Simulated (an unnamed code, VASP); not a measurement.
## Two plane-wave programs on Rb

```
Rb
1.0
     0.00000    3.52972    3.52972
     3.52972    0.00000    3.52972
     3.52972    3.52972    0.00000
Rb
1
Direct
  0.00000 0.00000 0.00000
```

Alike in both runs: task single point; functional r2SCAN; k mesh 9 × 9 × 9; occupations fermi-dirac, width 0.1 eV; no spin polarisation.

```csv
,VASP,unnamed code
version,VASP 6.6.1,unnamed code
potentials or method,"VASP PAW PBE potentials, release 64 (Rb_sv)","plane waves (500 eV) with PAW, scalar-relativistic"
plane-wave cutoff (eV),550,500
valence electrons in the cell,9,9
```

```csv
,VASP,unnamed code,unnamed code less VASP
pressure (GPa),0.3,0.2,-0.01
```

VASP's potentials were made for PBE, not for r2SCAN.

How long it took:

|  | VASP | unnamed code |
| --- | --- | --- |
| wall time | not given | 9.5 s |
| run on | 1 core | 1 thread |
| processor | Intel Xeon Platinum 8375C (Ice Lake) | Intel Xeon Platinum 8259CL (Skylake/Cascade Lake) |
| launch command | `mpirun -np 1 vasp_std > vasp.out` | `dft run input.yaml --threads 1 --pin off --max-ram 3584MiB --backend cpu --events-out ev --progress --plain --runs-dir out` |

Each run was timed once on a host shared with other jobs, which can slow it. A time includes anything else that the run computed. The unnamed code was a development build.
